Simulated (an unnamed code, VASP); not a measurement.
One calculation of ZnCuO, two programs

```
Zn Cu O
1.0
     3.39041    0.00000    0.00000
    -1.69521    2.93619    0.00000
     0.00000    0.00000    6.98729
Zn Cu O
2 2 2
Direct
  0.00000 0.00000 0.25000
  0.00000 0.00000 0.75000
  0.33333 0.66667 0.25000
  0.66667 0.33333 0.75000
  0.00000 0.00000 0.00000
  0.00000 0.00000 0.50000
```

Alike in both runs: task relaxation of cell and atoms; functional PBE; k mesh 6 × 6 × 4; occupations gaussian, width 0.1 eV; collinear spin.

```csv
,VASP,unnamed code
version,VASP 6.6.1,unnamed code
potentials or method,"VASP PAW PBE potentials, release 64 (Zn, Cu, O), cutoff 600 eV","scalar-relativistic, plane waves, PAW"
valence electrons in the cell,58,74
```

```tsv
	VASP	unnamed code	unnamed code less VASP
gap on the k mesh at the Fermi level, each at its own relaxed structure (eV)	none	none	-
net moment per atom (μB)	0.00	0.00	0.000
relaxed volume (Å³/atom)	18.63	19.44	+0.811
relaxed length of the cell vector where the two differ most in proportion (Å)	4.210	4.318	+0.1083
```

A gap of «none» marks a metal or a gap that the smearing closes. VASP's potentials hold 58 valence electrons a cell and the unnamed code's 74, so a difference there can come from the potentials and not from the codes. The unnamed code's warnings: seeded moment not kept.

Noted on VASP's run: the volume moved by over 15 %.

Cost of the runs:

|  | VASP | unnamed code |
| --- | --- | --- |
| wall time | not given | 7.8 min |
| run on | 1 core | 1 thread |
| processor | Intel Xeon Platinum 8375C (Ice Lake) | Intel Xeon at 2.7 GHz |
| launch command | `mpirun -np 1 vasp_std > vasp.out` | `dft run input.yaml --threads 1 --pin off --max-ram 2560MiB --backend cpu --events-out ev --progress --plain --runs-dir out` |

Each run was timed once on a shared host, so it is rough. The unnamed code's time covers its whole relaxation, of 14 steps. The unnamed code was a development build.
